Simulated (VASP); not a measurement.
# GeSe (Pnma) in VASP: single point with PBE+D3(BJ)

Aim: the single point of GeSe with PBE+D3(BJ).

Everything below comes from runs of VASP 6.6.1. Logs are shortened: lines on timing, memory, paths and dates and some standing lists are left out, and cuts for length are marked.

### 1 The cell of the first run

It takes space group Pnma (No. 62, orthorhombic). The conventional cell has a = 10.960 Å, b = 3.877 Å, c = 4.430 Å, α = 90.00°, β = 90.00°, γ = 90.00°. Ge (site symmetry m) has 6 Se at 2.58 to 3.40 Å and 2 Ge at 3.47 Å within 3.5 Å. Se (site symmetry m) has 6 Ge at 2.58 to 3.40 Å within 3.4 Å.

### 2 Single point, PBE+D3(BJ)

File INCAR:

```
SYSTEM = GeSe
PREC = Accurate
ENCUT = 500
EDIFF = 1E-6
ISMEAR = 0
SIGMA = 0.01
LREAL = Auto
LASPH = .True.
NELM = 120
ALGO = Normal
ISIF = 2
LWAVE = .False.
LCHARG = .False.
GGA = PE
IVDW = 12
NBANDS = 182
GGA_COMPAT = .False.
KPAR = 2
NCORE = 2
```

File KPOINTS:

```
regular mesh
0
Gamma
  2 2 2
  0 0 0
```

File POSCAR:

```
GeSe
1.0
    0.0000000000      0.0000000000      8.8602053968
    0.0000000000      7.7530857400     -4.4301026984
  -10.9599057830      0.0000000000      0.0000000000
Ge Se
16 16
Direct
    0.6304214075      0.3750000000      0.8767771722
    0.1304214075      0.3750000000      0.8767771722
    0.8804214075      0.8750000000      0.8767771722
    0.3804214075      0.8750000000      0.8767771722
    0.4945785925      0.3750000000      0.3767771722
    0.9945785925      0.3750000000      0.3767771722
    0.7445785925      0.8750000000      0.3767771722
    0.2445785925      0.8750000000      0.3767771722
    0.2554214075      0.1250000000      0.6232228278
    0.7554214075      0.1250000000      0.6232228278
    0.5054214075      0.6250000000      0.6232228278
    0.0054214075      0.6250000000      0.6232228278
    0.1195785925      0.1250000000      0.1232228278
    0.6195785925      0.1250000000      0.1232228278
    0.3695785925      0.6250000000      0.1232228278
    0.8695785925      0.6250000000      0.1232228278
    0.4385126082      0.3750000000      0.1453526245
    0.9385126082      0.3750000000      0.1453526245
    0.6885126082      0.8750000000      0.1453526245
    0.1885126082      0.8750000000      0.1453526245
    0.6864873918      0.3750000000      0.6453526245
    0.1864873918      0.3750000000      0.6453526245
    0.9364873918      0.8750000000      0.6453526245
    0.4364873918      0.8750000000      0.6453526245
    0.0635126082      0.1250000000      0.3546473755
    0.5635126082      0.1250000000      0.3546473755
    0.3135126082      0.6250000000      0.3546473755
    0.8135126082      0.6250000000      0.3546473755
    0.3114873918      0.1250000000      0.8546473755
    0.8114873918      0.1250000000      0.8546473755
    0.5614873918      0.6250000000      0.8546473755
    0.0614873918      0.6250000000      0.8546473755
```

Potentials or basis: VASP PAW PBE potentials, release 64 (Ge_d, Se).

Started as:

```console
> cat potpaw_PBE.64/Ge_d/POTCAR potpaw_PBE.64/Se/POTCAR > POTCAR
> mpirun -np 4 vasp_std > vasp.out
```

OUTCAR:

```text
SYSTEM = GeSe
   PREC = Accurate
   ENCUT = 500
   EDIFF = 1E-6
   ISMEAR = 0
   LREAL = Auto
   LASPH = .True.
   NELM = 120
   ISIF = 2
   GGA = PE
   IVDW = 12
 IVDW          = 12

 ion  position               nearest neighbor table
   1  0.630  0.375  0.877-  21 2.58  29 2.60  31 2.60
   2  0.130  0.375  0.877-  22 2.58  30 2.60  32 2.60
   3  0.880  0.875  0.877-  23 2.58  31 2.60  30 2.60
   4  0.380  0.875  0.877-  24 2.58  32 2.60  29 2.60
   5  0.495  0.375  0.377-  17 2.58  28 2.60  26 2.60
   6  0.995  0.375  0.377-  18 2.58  27 2.60  25 2.60
[... 24 lines left out ...]
  31  0.561  0.625  0.855-  11 2.58   3 2.60   1 2.60
  32  0.061  0.625  0.855-  12 2.58   4 2.60   2 2.60

  LATTYP: Found a base centered orthorhombic cell.
 ALAT       =     8.8602053968
 B/A-ratio  =     1.7500916497
 C/A-ratio  =     1.2369810058

  Lattice vectors:

 A1 = (   0.0000000000,  -7.7530857400,   4.4301026984)
 A2 = (   0.0000000000,   7.7530857400,   4.4301026984)
 A3 = ( -10.9599057830,   0.0000000000,   0.0000000000)

Analysis of symmetry for initial positions (statically):
=====================================================================
 Subroutine PRICEL returns following result:

  LATTYP: Found a simple orthorhombic cell.
 ALAT       =     3.8765428700
 B/A-ratio  =     1.1427972931
 C/A-ratio  =     2.8272370900

  Lattice vectors:

 A1 = (   0.0000000000,   3.8765428700,   0.0000000000)
 A2 = (   0.0000000000,  -0.0000000000,  -4.4301026984)
 A3 = ( -10.9599057830,   0.0000000000,   0.0000000000)

   4 primitive cells build up your supercell.

 Routine SETGRP: Setting up the symmetry group for a
 base centered orthorhombic supercell.

 Subroutine GETGRP returns: Found  8 space group operations
 (whereof  2 operations were pure point group operations)
 out of a pool of  8 trial point group operations.

The static configuration has the point symmetry S_2 .
 The point group associated with its full space group is D_2h.

Analysis of symmetry for dynamics (positions and initial velocities):
=====================================================================
 Subroutine PRICEL returns following result:

  LATTYP: Found a simple orthorhombic cell.
 ALAT       =     3.8765428700
 B/A-ratio  =     1.1427972931
 C/A-ratio  =     2.8272370900

  Lattice vectors:

 A1 = (   0.0000000000,   3.8765428700,   0.0000000000)
 A2 = (   0.0000000000,  -0.0000000000,  -4.4301026984)
 A3 = ( -10.9599057830,   0.0000000000,   0.0000000000)

   4 primitive cells build up your supercell.

 Routine SETGRP: Setting up the symmetry group for a
 base centered orthorhombic supercell.

 Subroutine GETGRP returns: Found  8 space group operations
 (whereof  2 operations were pure point group operations)
 out of a pool of  8 trial point group operations.

The dynamic configuration has the point symmetry S_2 .
 The point group associated with its full space group is D_2h.

 Subroutine INISYM returns: Found  8 space group operations
 (whereof  2 operations are pure point group operations),
 and found     4 'primitive' translations

----------------------------------------------------------------------------------------

                                     Primitive cell

  volume of cell :     188.2198

  direct lattice vectors                    reciprocal lattice vectors
     0.000000000  3.876542870  0.000000000     0.000000000  0.257961806 -0.000000000
     0.000000000 -0.000000000 -4.430102698     0.000000000  0.000000000 -0.225728401
   -10.959905783  0.000000000  0.000000000    -0.091241660  0.000000000  0.000000000

  length of vectors
     3.876542870  4.430102698 10.959905783     0.257961806  0.225728401  0.091241660

  position of ions in fractional coordinates (direct lattice)
     0.750000000  0.114157185  0.876777172
     0.750000000  0.385842815  0.376777172
     0.250000000  0.614157185  0.623222828
     0.250000000  0.885842815  0.123222828
     0.750000000  0.497974784  0.145352624
     0.750000000  0.002025216  0.645352624
     0.250000000  0.997974784  0.354647376
     0.250000000  0.502025216  0.854647376

  ion indices of the primitive-cell ions
   primitive index   ion index
                 1           1
                 2           5
                 3          11
                 4          14
                 5          17
                 6          21
                 7          26
                 8          31

----------------------------------------------------------------------------------------

 KPOINTS: regular mesh

Automatic generation of k-mesh.
 Grid dimensions read from file:
 generate k-points for:    2    2    2

 Generating k-lattice:

  Cartesian coordinates                     Fractional coordinates (reciprocal lattice)
     0.000000000  0.032245226  0.056432100     0.500000000  0.000000000  0.000000000
     0.000000000  0.064490452  0.000000000     0.000000000  0.500000000  0.000000000
    -0.045620830  0.000000000  0.000000000     0.000000000  0.000000000  0.500000000

  Length of vectors
     0.064994896  0.064490452  0.045620830

  Shift w.r.t. Gamma in fractional coordinates (k-lattice)
     0.000000000  0.000000000  0.000000000

 Subroutine IBZKPT returns following result:
 ===========================================

 Found      6 irreducible k-points:

 Following reciprocal coordinates:
            Coordinates               Weight
  0.000000  0.000000  0.000000      1.000000
  0.500000 -0.000000  0.000000      2.000000
  0.000000  0.500000  0.000000      1.000000
  0.000000  0.000000  0.500000      1.000000
  0.500000 -0.000000  0.500000      2.000000
  0.000000  0.500000  0.500000      1.000000
   k-points           NKPTS =      6   k-points in BZ     NKDIM =      6   number of bands    NBANDS=    182
   number of dos      NEDOS =    301   number of ions     NIONS =     32
   total plane-waves  NPLWV = 392000
   dimension x,y,z NGX =    70 NGY =   70 NGZ =   80
   dimension x,y,z NGXF=   140 NGYF=  140 NGZF=  160
   ions per type =              16  16
   NGX,Y,Z   is equivalent  to a cutoff of  13.13, 13.03, 12.13 a.u.
   NGXF,Y,Z  is equivalent  to a cutoff of  26.27, 26.06, 24.27 a.u.
 SYSTEM =  GeSe
   PREC   = accura    normal or accurate (medium, high low for compatibility)
   ISTART =      0    job   : 0-new  1-cont  2-samecut
   ICHARG =      2    charge: 1-file 2-atom 10-const
   ISPIN  =      1    spin polarized calculation?
   LNONCOLLINEAR =      F non collinear calculations
   LSORBIT =      F    spin-orbit coupling
   LASPH  =      T    aspherical Exc in radial PAW
   ENCUT  =  500.0 eV  36.75 Ry    6.06 a.u.  16.15 16.28 19.98*2*pi/ulx,y,z
   NELM   =    120;   NELMIN=  2; NELMDL= -5     # of ELM steps
   EDIFF  = 0.1E-05   stopping-criterion for ELM
   LREAL  =      T    real-space projection
   EDIFFG = 0.1E-04   stopping-criterion for IOM
   NSW    =      0    number of steps for IOM
   IBRION =     -1    ionic relax: 0-MD 1-quasi-New 2-CG
   NFREE  =      0    steps in history (QN), initial steepest desc. (CG)
   ISIF   =      2    stress and relaxation
   ISYM   =      2    0-nonsym 1-usesym 2-fastsym
   POTIM  = 0.5000    time-step for ionic-motion
   TEBEG  =    0.0;   TEEND  =   0.0 temperature during run
   PSTRESS=    0.0 pullay stress
   NELECT =     320.0000    total number of electrons
   NUPDOWN=      -1.0000    fix difference up-down
   EMIN   =  10.00;   EMAX   =-10.00  energy-range for DOS
   EFERMI =   0.00;   METHOD = LEGACY
   ISMEAR =     0;   SIGMA  =   0.01  broadening in eV -4-tet -1-fermi 0-gaus
   EFERMI_NEDOS =   21; number of points for ismear=-14 and -15
   IALGO  =     38    algorithm
   IMIX   =      4    mixing-type and parameters
     AMIX     =   0.40;   BMIX     =  1.00
     AMIX_MAG =   1.60;   BMIX_MAG =  1.00
  volume/ion in A,a.u.               =      23.53       158.77
  Fermi-wavevector in a.u.,A,eV,Ry     =   1.230882  2.326030 20.613786  1.515071
  Thomas-Fermi vector in A             =   2.365713
   LORBIT       =      0    0 simple, 1 ext, 2 COOP (PROOUT), +10 PAW based schemes
   GGA     = PE    functional components
   LHFCALC =     F    Hartree Fock is set to
   AEXX    =    0.0000 exact exchange contribution
   IVDW    =    12    specifies the selected vdW correction
   LEPSILON=     F    determine dielectric tensor
   LRPA    =     F    only Hartree local field effects (RPA)
 non-spin polarized calculation
 Gauss-broadening in eV      SIGMA  =   0.01
  energy-cutoff  :      500.00
  volume of cell :      752.88
 maximum number of plane-waves:     19160
 NGX is ok and might be reduce to    70

 number of electron     320.0000041 magnetization

 Free energy of the ion-electron system (eV)
  ---------------------------------------------------
  ext. energy  EPLUGINS =         0.00000000
  ---------------------------------------------------
  free energy    TOTEN  =      -135.35631771 eV

  energy without entropy =     -135.35631771  energy(sigma->0) =     -135.35631771

 E-fermi :   4.0289     XC(G=0):  -9.8204

 val. band max:        3.9363042314   @ k =   0.0000   0.0000   0.0000
 cond. band min:       4.8619380232   @ k =   0.0000   0.0000   0.0000
 fundamental gap:      0.9256337918
 Fermi energy:         4.0289012972

 k-point     1 :       0.0000    0.0000    0.0000
  band No.  band energies     occupation
      1     -20.4387      2.00000
      2     -20.4386      2.00000
      3     -20.4386      2.00000
      4     -20.4383      2.00000
      5     -20.4383      2.00000
      6     -20.4383      2.00000
[... 164 lines left out ...]
    171       5.9415      0.00000
    172       6.5257      0.00000

 k-point     2 :       0.5000   -0.0000    0.0000
  band No.  band energies     occupation
      1     -20.4391      2.00000
      2     -20.4391      2.00000
      3     -20.4387      2.00000
      4     -20.4387      2.00000
      5     -20.4383      2.00000
      6     -20.4383      2.00000
[... 164 lines left out ...]
    171       6.3216      0.00000
    172       6.3216      0.00000

 k-point     3 :       0.0000    0.5000    0.0000
  band No.  band energies     occupation
      1     -20.4402      2.00000
      2     -20.4402      2.00000
      3     -20.4396      2.00000
      4     -20.4396      2.00000
      5     -20.4371      2.00000
      6     -20.4371      2.00000
[... 164 lines left out ...]
    171       6.2803      0.00000
    172       6.2803      0.00000

 k-point     4 :       0.0000    0.0000    0.5000
  band No.  band energies     occupation
      1     -20.4384      2.00000
      2     -20.4384      2.00000
      3     -20.4384      2.00000
      4     -20.4384      2.00000
      5     -20.4382      2.00000
      6     -20.4382      2.00000
[... 164 lines left out ...]
    171       6.5508      0.00000
    172       6.5508      0.00000

 k-point     5 :       0.5000   -0.0000    0.5000
  band No.  band energies     occupation
      1     -20.4389      2.00000
      2     -20.4389      2.00000
      3     -20.4389      2.00000
      4     -20.4389      2.00000
      5     -20.4381      2.00000
      6     -20.4381      2.00000
[... 164 lines left out ...]
    171       6.5636      0.00000
    172       6.5636      0.00000

 k-point     6 :       0.0000    0.5000    0.5000
  band No.  band energies     occupation
      1     -20.4399      2.00000
      2     -20.4399      2.00000
      3     -20.4399      2.00000
      4     -20.4399      2.00000
      5     -20.4371      2.00000
      6     -20.4371      2.00000
[... 164 lines left out ...]
    171       6.6349      0.00000
    172       6.6349      0.00000
 [bands above 172 left out]

------------------------ aborting loop because EDIFF is reached ----------------------------------------

 Edisp (eV)  -11.45363

 E8    (eV) :    -4.9226

  FORCE on cell =-STRESS in cart. coord.  units (eV):
  Direction    XX          YY          ZZ          XY          YZ          ZX
  --------------------------------------------------------------------------------------
  -------------------------------------------------------------------------------------
  Total       0.41433     1.46279    -0.42375     0.00000     0.00000     0.00000
  in kB       0.88171     3.11292    -0.90177     0.00000     0.00000     0.00000
  external pressure =        1.03 kB  Pullay stress =        0.00 kB

 VOLUME and BASIS-vectors are now :
 -----------------------------------------------------------------------------
  energy-cutoff  :      500.00
  volume of cell :      752.88
      direct lattice vectors                 reciprocal lattice vectors
     0.000000000  0.000000000  8.860205397     0.000000000  0.064490452  0.112864201
     0.000000000  7.753085740 -4.430102698     0.000000000  0.128980903  0.000000000
   -10.959905783  0.000000000  0.000000000    -0.091241660  0.000000000  0.000000000

 POSITION                                       TOTAL-FORCE (eV/Angst)
 -----------------------------------------------------------------------------------
     -9.60940      2.90741      3.92437         0.066896     -0.000000      0.000978
     -9.60940      2.90741     -0.50573         0.066896      0.000000      0.000978
     -9.60940      6.78395      3.92437         0.066896     -0.000000      0.000978
     -9.60940      6.78395     -0.50573         0.066896      0.000000      0.000978
     -4.12944      2.90741      2.72078         0.066896      0.000000     -0.000978
     -4.12944      2.90741      7.15088         0.066896      0.000000     -0.000978
[... 24 lines left out ...]
     -9.36685      4.84568      2.20608         0.039892     -0.000000      0.000549
     -9.36685      4.84568     -2.22402         0.039892     -0.000000      0.000549
 -----------------------------------------------------------------------------------
    total drift:                               -0.000000     -0.000000      0.000000

  FREE ENERGIE OF THE ION-ELECTRON SYSTEM (eV)
  ---------------------------------------------------
  free  energy   TOTEN  =      -146.8099458058 eV

  energy  without entropy=     -146.8099458058  energy(sigma->0) =     -146.80994581
```

Run time: 6.7 min. Hardware: 4 MPI ranks of Oxide Virtual Turin-like, shared host; peak memory 0.58 GiB.

What came out:

| Quantity | Value |
| --- | --- |
| Free energy | -146.8099 eV |
| Pressure | 0.1 GPa |
| Largest force | 0.067 eV/Å |
| Band gap on the k mesh | 0.93 eV |
| Dispersion energy per atom | -0.358 eV |

Forces on the atoms (eV/Å):
```
Ge   0.067  0.000  0.001
Ge   0.067  0.000  0.001
Ge   0.067  0.000  0.001
Ge   0.067  0.000  0.001
Ge   0.067  0.000 -0.001
Ge   0.067  0.000 -0.001
Ge   0.067  0.000 -0.001
Ge   0.067  0.000 -0.001
Ge  -0.067  0.000  0.001
Ge  -0.067  0.000  0.001
Ge  -0.067  0.000  0.001
Ge  -0.067  0.000  0.001
Ge  -0.067  0.000 -0.001
Ge  -0.067  0.000 -0.001
Ge  -0.067  0.000 -0.001
Ge  -0.067  0.000 -0.001
Se  -0.040  0.000 -0.001
Se  -0.040  0.000 -0.001
Se  -0.040  0.000 -0.001
Se  -0.040  0.000 -0.001
Se  -0.040  0.000  0.001
Se  -0.040  0.000  0.001
Se  -0.040  0.000  0.001
Se  -0.040  0.000  0.001
Se   0.040  0.000 -0.001
Se   0.040  0.000 -0.001
Se   0.040  0.000 -0.001
Se   0.040  0.000 -0.001
Se   0.040  0.000  0.001
Se   0.040  0.000  0.001
Se   0.040  0.000  0.001
Se   0.040  0.000  0.001
```

Levels at points of the mesh, in eV from the valence-band top:
| k point | band 156 | band 157 | band 158 | band 159 | band 160 | band 161 | band 162 | band 163 | band 164 | band 165 |
| --- | --- | --- | --- | --- | --- | --- | --- | --- | --- | --- |
| (0.00, 0.00, 0.00) | -0.61 | -0.61 | -0.61 | -0.61 | 0.00 | 0.93 | 1.30 | 1.30 | 1.41 | 1.41 |
| (0.50, 0.00, 0.00) | -0.68 | -0.22 | -0.22 | -0.21 | -0.21 | 1.09 | 1.09 | 1.29 | 1.29 | 1.93 |
| (0.00, 0.50, 0.00) | -0.58 | -0.41 | -0.41 | -0.19 | -0.19 | 1.29 | 1.29 | 1.43 | 1.43 | 1.49 |
| (0.00, 0.00, 0.50) | -0.95 | -0.95 | -0.95 | -0.25 | -0.25 | 1.68 | 1.68 | 1.68 | 1.68 | 2.28 |
| (0.50, 0.00, 0.50) | -0.80 | -0.45 | -0.45 | -0.45 | -0.45 | 1.93 | 1.93 | 1.93 | 1.93 | 2.18 |
| (0.00, 0.50, 0.50) | -0.34 | -0.34 | -0.34 | -0.33 | -0.33 | 1.47 | 1.47 | 1.77 | 1.77 | 1.77 |

A k mesh can miss the band edges.
